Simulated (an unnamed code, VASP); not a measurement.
**Al3GaN4 in VASP and in the unnamed code**

```
Al Ga N
1.0
     4.04914    0.00000    0.00000
     0.00000    4.04914    0.00000
     0.00000    0.00000    4.40124
Al Ga N
3 1 4
Direct
  0.50000 0.50000 0.00000
  0.50000 0.00000 0.50000
  0.00000 0.50000 0.50000
  0.00000 0.00000 0.00000
  0.74446 0.74446 0.25554
  0.74446 0.25554 0.74446
  0.25554 0.74446 0.74446
  0.25554 0.25554 0.25554
```

Change from the starting cell: strain -0.080 along x and y, +0.000 along z, atoms carried along.

Alike in both runs: task single point; functional r2SCAN; k mesh 6 × 6 × 6; occupations gaussian, width 0.05 eV; no spin polarisation.

```csv
,VASP,unnamed code
version,VASP 6.6.1,unnamed code
potentials or method,"VASP PAW PBE potentials, release 64 (Al, Ga_d, N)","scalar-relativistic, plane waves, PAW"
plane-wave cutoff (eV),520,500
valence electrons in the cell,42,42
```

```tsv
	VASP	unnamed code	unnamed code less VASP
gap on the k mesh at the Fermi level (eV)	3.79	3.80	+0.010
least direct gap on the mesh (eV)	3.85	3.86	+0.009
pressure (GPa)	47.5	47.0	-0.49
traceless stress, the component that is largest in VASP (GPa)	-9.10	-9.12	-0.025
rms of the force components (eV/Å)	0.082	0.059	-0.0232
```

VASP's potentials were made for PBE, not for r2SCAN. Atom by atom the forces differ by 0.033 eV/Å (rms over components). Both programs put the cell under a high pressure, so it lies far from rest at this level. The functional is the same, so the differences come from potentials, cutoffs and numerics.

Run times:

- unnamed code: 10 s of wall time on 2 threads of an Arm Neoverse V1, started by `dft run input.yaml --threads 2 --pin off --max-ram 5120MiB --backend cpu --events-out ev --progress --plain --runs-dir out`.

Each run was timed once on a host shared with other jobs, which can slow it. A time includes anything else that the run computed. The unnamed code was a development build.
